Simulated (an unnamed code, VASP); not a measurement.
Two plane-wave programs on Li2Se

```
Li Se
1.0
     0.00000    2.95233    2.95233
     2.95233    0.00000    2.95233
     2.95233    2.95233    0.00000
Li Se
2 1
Direct
  0.25000 0.25000 0.25000
  0.75000 0.75000 0.75000
  0.00000 0.00000 0.00000
```

Alike in both runs: task relaxation of the atoms; functional r2SCAN; k mesh 8 × 8 × 8; occupations fermi-dirac, width 0.02 eV; no spin polarisation.

```csv
,VASP,unnamed code
version,VASP 6.6.1,unnamed code
potentials or method,"VASP PAW PBE potentials, release 64 (Li_sv, Se)",PAW plane waves
plane-wave cutoff (eV),720,500
valence electrons in the cell,12,22
```

VASP gave:

```
gap on the k mesh at the Fermi level, each at its own relaxed structure (eV) : 3.42
```

Q: What did the unnamed code give for the same quantities?

A: gap on the k mesh at the Fermi level, each at its own relaxed structure (eV): 3.45.

VASP's potentials were made for PBE, not for r2SCAN. VASP's potentials hold 12 valence electrons a cell and the unnamed code's 22, so a difference there can come from the potentials and not from the codes. The unnamed code's warnings: stress scf threshold loose.

Noted on VASP's run: the relaxation stopped at its first step, so nothing moved.

Time and hardware:

- unnamed code: 3.6 s of wall time on 2 threads of an AMD EPYC 9R14 (Zen 4), started by `dft run input.yaml --threads 2 --pin off --max-ram 5632MiB --backend cpu --events-out ev --progress --plain --runs-dir out`.

Each run was timed once on a host shared with other jobs, which can slow it. The unnamed code's time covers its whole relaxation. The unnamed code was a development build. These times show the scale of the cost.
